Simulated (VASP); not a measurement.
Wanted: the native input for a VASP 6.6.1 run.

- Task: single point
- Functional: PBE
- Potentials or basis: VASP PAW PBE potentials, release 64 (W_sv, C, H)
- Cutoff: 520 eV
- k mesh: 2 × 2 × 1
- Occupations: fermi-dirac, width 0.05 eV
- Spin: no spin polarisation
- Dipole correction: no
- Further INCAR settings: LREAL = Auto; ALGO = Normal; EDIFF = 1e-06; NBANDS = 86

The structure of HW8C8 lies in POSCAR:

```
HW8C8
1.0
    5.7958000000      0.0000000000      0.0000000000
    0.0000000000      5.6578000000      0.0000000000
    0.0000000000      0.0000000000     17.1827580000
W C H
8 8 1
Direct
    0.0000000000      0.0000000000      0.0581978749
    0.2691949343     -0.0146169889      0.1952014921
    0.0000000000      0.5000000000      0.0581978749
    0.2396735567      0.4968362261      0.1983732763
    0.5000000000      0.0000000000      0.0581978749
    0.7521998689     -0.0014493266      0.2089420104
    0.5000000000      0.5000000000      0.0581978749
    0.7498015805      0.4878928205      0.2011434951
    0.0018634183      0.2571317473      0.1507266761
    0.3101556299      0.2563894093      0.2898719752
   -0.0211877567      0.7508748984      0.1393722707
    0.0223437662      0.7587224716      0.2630543944
    0.5155457400      0.2514228145      0.1447672137
    0.5213085338      0.1825621266      0.2874334842
    0.5031574588      0.7384495740      0.1510642238
    0.8105697229      0.7255823818      0.2965821901
   -0.2572552538      0.7488069568      0.3532494609
```

These files were run (other wordings do the same):

INCAR

```
  PREC = Accurate
  ENCUT = 520
  EDIFF = 1E-6
  ISMEAR = -1
  SIGMA = 0.05
  LREAL = Auto
  LASPH = True
  NELM = 60
  ALGO = Normal
  ISIF = 2
  LWAVE = False
  LCHARG = False
  GGA = PE
  NBANDS = 86
```

KPOINTS

```
Automatic mesh
0
Gamma
  2 2 1
```

Potentials or basis: VASP PAW PBE potentials, release 64 (W_sv, C, H).

The run is started by

```sh
$ cat potpaw_PBE.64/W_sv/POTCAR potpaw_PBE.64/C/POTCAR potpaw_PBE.64/H/POTCAR > POTCAR
$ mpirun -np 1 vasp_std > vasp.out
```

Results of the run:

| Item | Value |
| --- | --- |
| Largest force | 2.601 eV/Å |
| Band gap on the k mesh | zero (an odd number of electrons rules out a gap without spin polarisation) |

Caveat: the k points lie up to 0.56 Å⁻¹ apart, too coarse for converged energies and pressures of a metal; there is no dipole correction, which matters where the two faces differ; spin-orbit coupling is left out, which moves the levels of the heavy elements; an odd number of electrons without spin polarisation forces a metal; a magnetic or distorted state may lie lower.

It took 8.8 min on 1 thread of Intel(R) Xeon(R) Platinum 8488C (Sapphire Rapids) (shared host), peak memory 0.58 GiB.
